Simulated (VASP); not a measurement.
Input of a VASP 6.6.1 run:

POSCAR

```
Mg
1.0
    0.0000000000      2.1648317802      2.1648317802
    2.1648317802      0.0000000000      2.1648317802
    2.1648317802      2.1648317802      0.0000000000
Mg
1
Direct
    0.0000000000      0.0000000000      0.0000000000
```

File INCAR.step1:

```
PREC = Accurate
ENCUT = 660
ISMEAR = 0
SIGMA = 0.1
LREAL = False
LASPH = True
NELM = 120
NBANDS = 7
GGA = PE
ALGO = Normal
EDIFF = 1E-5
LWAVE = True
LCHARG = False
GGA_COMPAT = False
```

INCAR.step2

```
PREC = Accurate
ENCUT = 660
EDIFF = 1E-6
ISMEAR = 0
SIGMA = 0.1
LREAL = False
LASPH = True
NELM = 120
ALGO = Normal
ISIF = 2
LWAVE = False
LCHARG = True
METAGGA = R2SCAN
LMIXTAU = True
LELF = True
LVHAR = True
NBANDS = 7
ISTART = 1
GGA_COMPAT = False
```

KPOINTS

```
Automatic mesh
0
Gamma
  16 16 16
```

Potentials or basis: VASP PAW PBE potentials, release 64 (Mg).

Run with:

```bash
$ cat potpaw_PBE.64/Mg/POTCAR > POTCAR
$ cp INCAR.step1 INCAR
$ mpirun -np 1 vasp_std > vasp.out
$ cp INCAR.step2 INCAR
$ mpirun -np 1 vasp_std > vasp.out
```

(1) What does it give for the band gap on the k mesh?

(2) What does it give for the pressure?

Answers

(1) zero (bands 1 and 2 overlap by 2.82 eV).

(2) 5.2 GPa.

Caveat: the cell differs from its parent crystal (strained); the cell stands under pressure; the PAW data sets were made with another functional, which shifts forces and pressure a little.

Run time: the r2SCAN single point behind this took 2.6 min (wall time) on one MPI rank of Intel Xeon Platinum 8259CL (Skylake/Cascade Lake). The host was shared with other jobs, which can slow a run.
